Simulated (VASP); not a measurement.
A run of VASP 6.6.1 is set up as follows.

The input INCAR:

```
  ALGO = Normal
  DIPOL = 0.5 0.5 0.522
  EDIFF = 1E-6
  ENCUT = 520
  GGA = PS
  GGA_COMPAT = F
  IDIPOL = 3
  ISIF = 2
  ISMEAR = 1
  ISPIN = 2
  IVDW = 12
  LASPH = T
  LCHARG = F
  LDIPOL = T
  LMAXMIX = 4
  LORBIT = 11
  LREAL = F
  LWAVE = F
  MAGMOM = 0.81 0.85 0.77 0 0
  NBANDS = 31
  NELM = 200
  NELMDL = -8
  PREC = Accurate
  SIGMA = 0.1
```

Contents of KPOINTS:

```
k-points
0
Gamma
  15 15 1
```

The input POSCAR:

```
Ni3C2
1.0
    2.4252740623      0.0000000285      0.0000000000
   -1.2126370558      2.1003489348      0.0000000000
    0.0000000000      0.0000000000     20.8604451968
Ni C
3 2
Direct
    0.0000000000      0.0000000000      0.3355633082
    0.6666666667      0.3333333333      0.4299529186
    0.3333333333      0.6666666667      0.5244307073
    1.0000000000      0.0000000000      0.6603520868
    0.3333333333      0.6666666667      0.6602103076
```

Potentials or basis: VASP PAW PBE potentials, release 64 (Ni, C).

Command:

```bash
$ cat potpaw_PBE.64/Ni/POTCAR potpaw_PBE.64/C/POTCAR > POTCAR
$ mpirun -np 1 vasp_std > vasp.out
```

Problem. Predict the dispersion energy per atom.

Solution. -0.220 eV.

Problem. What does it give for the net moment?

Solution. 2.03 μB per cell.

Problem. What does it give for the largest force?

Solution. 0.007 eV/Å.

Forces on the atoms (eV/Å):
```
Ni   0.000  0.000  0.002
Ni   0.000  0.000  0.000
Ni   0.000  0.000  0.005
C    0.000  0.000 -0.001
C    0.000  0.000 -0.007
```

Caveat: the PAW data sets were made with another functional, which shifts forces and pressure a little.

Timing: the PBEsol+D3(BJ) single point behind this (5 atoms in its input) took 8.6 min (wall time) on one MPI rank of Intel Xeon Platinum 8488C (Sapphire Rapids). The host was shared with other jobs, which can slow a run.
